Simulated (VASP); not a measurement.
# Pt (Im-3m) in VASP: single point with r2SCAN0

Aim: the single point of Pt with r2SCAN0.

Everything below comes from runs of VASP 6.6.1. Logs are shortened: lines on timing, memory, paths and dates and some standing lists are left out, and cuts for length are marked.

## 1. The cell of the first run

It takes space group Im-3m (No. 229, cubic). Conventional cell: a = 3.141 Å, b = 3.141 Å, c = 3.141 Å, α = 90.00°, β = 90.00°, γ = 90.00°. Within 3.6 Å of Pt (site symmetry m-3m) lie 14 Pt at 2.72 to 3.14 Å.

This isn't the form of Pt at room conditions, which is fcc.

## 2. Single point, r2SCAN0

POSCAR reads:

```
Pt
1.0
   -1.5704377197      1.5704377197      1.5704377197
    1.5704377197     -1.5704377197      1.5704377197
    1.5704377197      1.5704377197     -1.5704377197
Pt
1
Direct
    0.0000000000      0.0000000000      0.0000000000
```

INCAR.step1 reads:

```
ALGO     = Normal         # electronic algorithm
EDIFF    = 1E-5           # SCF threshold, eV
ENCUT    = 520            # plane-wave cutoff, eV
GGA      = PE             # functional
ISIF     = 2              # what is computed and relaxed
ISMEAR   = -1             # smearing method
LASPH    = True           # aspherical terms in the spheres
LCHARG   = False          # write CHGCAR
LREAL    = False          # projectors in reciprocal space
LWAVE    = True           # write WAVECAR
NBANDS   = 11             # bands
NELM     = 60             # most SCF steps
PREC     = Accurate       # precision mode
SIGMA    = 0.1            # smearing width, eV
```

INCAR.step2 reads:

```
AEXX     = 0.25           # exact-exchange fraction
ALGO     = Normal         # electronic algorithm
EDIFF    = 1E-7           # SCF threshold, eV
ENCUT    = 520            # plane-wave cutoff, eV
ISIF     = 2              # what is computed and relaxed
ISMEAR   = -1             # smearing method
ISTART   = 1            
LASPH    = True           # aspherical terms in the spheres
LCHARG   = False          # write CHGCAR
LHFCALC  = True           # exact exchange
LMIXTAU  = True         
LREAL    = False          # projectors in reciprocal space
LWAVE    = False          # write WAVECAR
METAGGA  = R2SCAN         # meta-GGA
NBANDS   = 11             # bands
NELM     = 60             # most SCF steps
PREC     = Accurate       # precision mode
PRECFOCK = Normal       
SIGMA    = 0.1            # smearing width, eV
```

KPOINTS reads:

```
k-points
0
Gamma
  7 7 7
```

Potentials or basis: VASP PAW PBE potentials, release 64 (Pt).

The run is started by

```bash
$ cat potpaw_PBE.64/Pt/POTCAR > POTCAR
$ cp INCAR.step1 INCAR
$ mpirun -np 1 vasp_std > vasp.out
$ cp INCAR.step2 INCAR
$ mpirun -np 1 vasp_std > vasp.out
```

OUTCAR:

```text
AEXX = 0.25
   EDIFF = 1E-7
   ENCUT = 520
   ISIF = 2
   ISMEAR = -1
   ISTART = 1
   LASPH = True
   LHFCALC = True
   LREAL = False
   METAGGA = R2SCAN
   NELM = 60
   PREC = Accurate
   PRECFOCK = Normal

 ion  position               nearest neighbor table
   1  0.000  0.000  0.000-

  LATTYP: Found a body centered cubic cell.
 ALAT       =     3.1408754394

  Lattice vectors:

 A1 = (  -1.5704377197,   1.5704377197,   1.5704377197)
 A2 = (   1.5704377197,  -1.5704377197,   1.5704377197)
 A3 = (   1.5704377197,   1.5704377197,  -1.5704377197)

Analysis of symmetry for initial positions (statically):
=====================================================================
 Subroutine PRICEL returns:
 Original cell was already a primitive cell.

 Routine SETGRP: Setting up the symmetry group for a
 body centered cubic supercell.

 Subroutine GETGRP returns: Found 48 space group operations
 (whereof 48 operations were pure point group operations)
 out of a pool of 48 trial point group operations.

The static configuration has the point symmetry O_h .

Analysis of symmetry for dynamics (positions and initial velocities):
=====================================================================
 Subroutine PRICEL returns:
 Original cell was already a primitive cell.

 Routine SETGRP: Setting up the symmetry group for a
 body centered cubic supercell.

 Subroutine GETGRP returns: Found 48 space group operations
 (whereof 48 operations were pure point group operations)
 out of a pool of 48 trial point group operations.

The dynamic configuration has the point symmetry O_h .

 Subroutine INISYM returns: Found 48 space group operations
 (whereof 48 operations are pure point group operations),
 and found     1 'primitive' translations

----------------------------------------------------------------------------------------

                                     Primitive cell

  volume of cell :      15.4925

  direct lattice vectors                    reciprocal lattice vectors
    -1.570437720  1.570437720  1.570437720     0.000000000  0.318382572  0.318382572
     1.570437720 -1.570437720  1.570437720     0.318382572  0.000000000  0.318382572
     1.570437720  1.570437720 -1.570437720     0.318382572  0.318382572  0.000000000

  length of vectors
     2.720077921  2.720077921  2.720077921     0.450260951  0.450260951  0.450260951

  position of ions in fractional coordinates (direct lattice)
     0.000000000  0.000000000  0.000000000

  ion indices of the primitive-cell ions
   primitive index   ion index
                 1           1

----------------------------------------------------------------------------------------

 KPOINTS: k-points

Automatic generation of k-mesh.
 Grid dimensions read from file:
 generate k-points for:    7    7    7

 Generating k-lattice:

  Cartesian coordinates                     Fractional coordinates (reciprocal lattice)
     0.000000000  0.045483225  0.045483225     0.142857143  0.000000000  0.000000000
     0.045483225  0.000000000  0.045483225     0.000000000  0.142857143  0.000000000
     0.045483225  0.045483225  0.000000000     0.000000000  0.000000000  0.142857143

  Length of vectors
     0.064322993  0.064322993  0.064322993

  Shift w.r.t. Gamma in fractional coordinates (k-lattice)
     0.000000000  0.000000000  0.000000000

 Subroutine IBZKPT returns following result:
 ===========================================

 Found     20 irreducible k-points:

 Following reciprocal coordinates:
            Coordinates               Weight
  0.000000  0.000000  0.000000      1.000000
  0.142857  0.000000  0.000000     12.000000
  0.285714  0.000000  0.000000     12.000000
  0.428571  0.000000  0.000000     12.000000
  0.142857  0.142857  0.000000     24.000000
  0.285714  0.142857  0.000000     48.000000
[... 12 lines left out ...]
 -0.428571 -0.428571  0.285714      8.000000
 -0.428571  0.428571  0.428571      6.000000
   k-points           NKPTS =     20   k-points in BZ     NKDIM =    343   number of bands    NBANDS=     11
   number of dos      NEDOS =    301   number of ions     NIONS =      1
   total plane-waves  NPLWV =   8000
   dimension x,y,z NGX =    20 NGY =   20 NGZ =   20
   dimension x,y,z NGXF=    40 NGYF=   40 NGZF=   40
   ions per type =               1
   NGX,Y,Z   is equivalent  to a cutoff of  12.22, 12.22, 12.22 a.u.
   NGXF,Y,Z  is equivalent  to a cutoff of  24.45, 24.45, 24.45 a.u.
 SYSTEM =  unknown system
   PREC   = accura    normal or accurate (medium, high low for compatibility)
   ISTART =      1    job   : 0-new  1-cont  2-samecut
   ICHARG =      0    charge: 1-file 2-atom 10-const
   ISPIN  =      1    spin polarized calculation?
   LNONCOLLINEAR =      F non collinear calculations
   LSORBIT =      F    spin-orbit coupling
   LASPH  =      T    aspherical Exc in radial PAW
   ENCUT  =  520.0 eV  38.22 Ry    6.18 a.u.   5.06  5.06  5.06*2*pi/ulx,y,z
   NELM   =     60;   NELMIN=  2; NELMDL=  0     # of ELM steps
   EDIFF  = 0.1E-06   stopping-criterion for ELM
   LREAL  =      F    real-space projection
   EDIFFG = 0.1E-05   stopping-criterion for IOM
   NSW    =      0    number of steps for IOM
   IBRION =     -1    ionic relax: 0-MD 1-quasi-New 2-CG
   NFREE  =      0    steps in history (QN), initial steepest desc. (CG)
   ISIF   =      2    stress and relaxation
   ISYM   =      3    0-nonsym 1-usesym 2-fastsym
   POTIM  = 0.5000    time-step for ionic-motion
   TEBEG  =    0.0;   TEEND  =   0.0 temperature during run
   PSTRESS=    0.0 pullay stress
   NELECT =      10.0000    total number of electrons
   NUPDOWN=      -1.0000    fix difference up-down
   EMIN   =  10.00;   EMAX   =-10.00  energy-range for DOS
   EFERMI =   0.00;   METHOD = LEGACY
   ISMEAR =    -1;   SIGMA  =   0.10  broadening in eV -4-tet -1-fermi 0-gaus
   EFERMI_NEDOS =   21; number of points for ismear=-14 and -15
   IALGO  =     38    algorithm
   IMIX   =      1    mixing-type and parameters
     AMIX     =   0.40;   BMIX     =  1.00
     AMIX_MAG =   1.60;   BMIX_MAG =  1.00
  volume/ion in A,a.u.               =      15.49       104.55
  Fermi-wavevector in a.u.,A,eV,Ry     =   1.414819  2.673620 27.234943  2.001712
  Thomas-Fermi vector in A             =   2.536321
   LORBIT       =      0    0 simple, 1 ext, 2 COOP (PROOUT), +10 PAW based schemes
   METAGGA = R2SCAN    functional components
   LHFCALC =     T    Hartree Fock is set to
   PRECFOCK=normal    Normal, Fast or Accurate (Low or Medium for compatibility)
   ENCUT4O =  -1.0   cutoff for four orbital integrals eV
   NKREDX  =     1    reduce k-point grid by
   NKREDY  =     1    reduce k-point grid by
   NKREDZ  =     1    reduce k-point grid by
   AEXX    =    0.2500 exact exchange contribution
   HFSCREEN=    0.0000 screening length (either q_TF or 0.3 A-1)
   HFSCREENC=   0.0000 screening length for correlation (either q_TF or 0.3 A-1)
   ENCUTFOCK=  -1.0 apply spherical cutoff to Coloumb kernel
   IVDW    =     0    specifies the selected vdW correction
   LEPSILON=     F    determine dielectric tensor
   LRPA    =     F    only Hartree local field effects (RPA)
 non-spin polarized calculation
  energy-cutoff  :      520.00
  volume of cell :       15.49
 maximum number of plane-waves:       429
  NGX = 16; NGY = 16; NGZ = 16

 number of electron       9.9999997 magnetization

 Free energy of the ion-electron system (eV)
  ---------------------------------------------------
  ext. energy  EPLUGINS =         0.00000000
  ---------------------------------------------------
  free energy    TOTEN  =       -41.90990285 eV

  energy without entropy =      -41.90568287  energy(sigma->0) =      -41.90779286

 E-fermi :   9.8480     XC(G=0): -11.1745

 val. band max:        9.6005974354   @ k =  -0.4286  -0.4286   0.2857
 cond. band min:      10.2701011331   @ k =  -0.4286  -0.4286   0.1429
 fundamental gap:      0.6695036977
 Fermi energy:         9.8480162509

 k-point     1 :       0.0000    0.0000    0.0000
  band No.  band energies     occupation
      1      -1.2658      2.00000
      2       5.1303      2.00000
      3       5.1303      2.00000
      4       5.1303      2.00000
      5       7.5559      2.00000
      6       7.5559      2.00000
      7      29.4148      0.00000
      8      29.4148      0.00000
      9      29.4148      0.00000
     10      40.2568      0.00000
     11      40.2568      0.00000

 k-point     2 :       0.1429    0.0000    0.0000
  band No.  band energies     occupation
      1      -0.3311      2.00000
      2       4.7838      2.00000
      3       5.1310      2.00000
      4       5.9424      2.00000
      5       7.2296      2.00000
      6       7.5971      2.00000
      7      29.5688      0.00000
      8      29.6441      0.00000
      9      30.7137      0.00000
     10      35.9419      0.00000
     11      36.1606      0.00000

 k-point     3 :       0.2857    0.0000    0.0000
  band No.  band energies     occupation
      1       1.4669      2.00000
      2       4.0742      2.00000
      3       5.6343      2.00000
      4       7.2856      2.00000
      5       7.7590      2.00000
      6       8.1845      2.00000
      7      25.3412      0.00000
      8      27.6856      0.00000
      9      33.2215      0.00000
     10      34.0241      0.00000
     11      35.9206      0.00000
[... 211 lines left out ...]
 k-point    19 :      -0.4286   -0.4286    0.2857
  band No.  band energies     occupation
      1       2.7120      2.00000
      2       2.7120      2.00000
      3       6.8125      2.00000
      4       9.6006      1.84463
      5       9.6006      1.84462
      6      18.5761      0.00000
      7      19.5171      0.00000
      8      19.5171      0.00000
      9      31.0141      0.00000
     10      31.6929      0.00000
     11      31.6929      0.00000

 k-point    20 :      -0.4286    0.4286    0.4286
  band No.  band energies     occupation
      1       2.1546      2.00000
      2       2.2497      2.00000
      3       9.3815      1.98135
      4       9.3815      1.98135
      5      10.4303      0.00590
      6      17.0804      0.00000
      7      20.5300      0.00000
      8      20.5300      0.00000
      9      27.0752      0.00000
     10      31.4307      0.00000
     11      31.9796      0.00000

------------------------ aborting loop because EDIFF is reached ----------------------------------------

  FORCE on cell =-STRESS in cart. coord.  units (eV):
  Direction    XX          YY          ZZ          XY          YZ          ZX
  --------------------------------------------------------------------------------------
  -------------------------------------------------------------------------------------
  Total       -0.7104475     -0.7104475     -0.7104475     -0.0000000      0.0000000     -0.0000000
  in kB      -73.4717523    -73.4717523    -73.4717523     -0.0000000      0.0000000     -0.0000000
  external PRESSURE =     -73.4717523 kB  Pullay stress =       0.0000000 kB

 VOLUME and BASIS-vectors are now :
 -----------------------------------------------------------------------------
  energy-cutoff  :      520.00
  volume of cell :       15.49
      direct lattice vectors                 reciprocal lattice vectors
    -1.570437720  1.570437720  1.570437720     0.000000000  0.318382572  0.318382572
     1.570437720 -1.570437720  1.570437720     0.318382572  0.000000000  0.318382572
     1.570437720  1.570437720 -1.570437720     0.318382572  0.318382572  0.000000000

 POSITION                                       TOTAL-FORCE (eV/Angst)
 -----------------------------------------------------------------------------------
      0.00000      0.00000      0.00000        -0.000000      0.000000     -0.000000
 -----------------------------------------------------------------------------------
    total drift:                               -0.000000      0.000000      0.000000

  FREE ENERGIE OF THE ION-ELECTRON SYSTEM (eV)
  ---------------------------------------------------
  free  energy   TOTEN  =       -41.9099028494 eV

  energy  without entropy=      -41.9056828691  energy(sigma->0) =      -41.90779286
```

Wall time 29 min (1 thread of Intel Xeon Platinum 8259CL at 2.50GHz (Skylake/Cascade Lake), shared host); peak memory 0.15 GiB.

Results:

* Free energy: -41.9099 eV
* Pressure: -7.3 GPa
* Band gap on the k mesh: zero (bands 5 and 6 overlap by 3.42 eV)

Caveat: the k points lie up to 0.40 Å⁻¹ apart, too coarse for converged energies and pressures of a metal; the PAW data sets were made with another functional, which shifts forces and pressure a little; spin-orbit coupling is left out, which moves the levels of the heavy elements.

The gap in the log of VASP goes by the Fermi energy; the results here count the filled bands.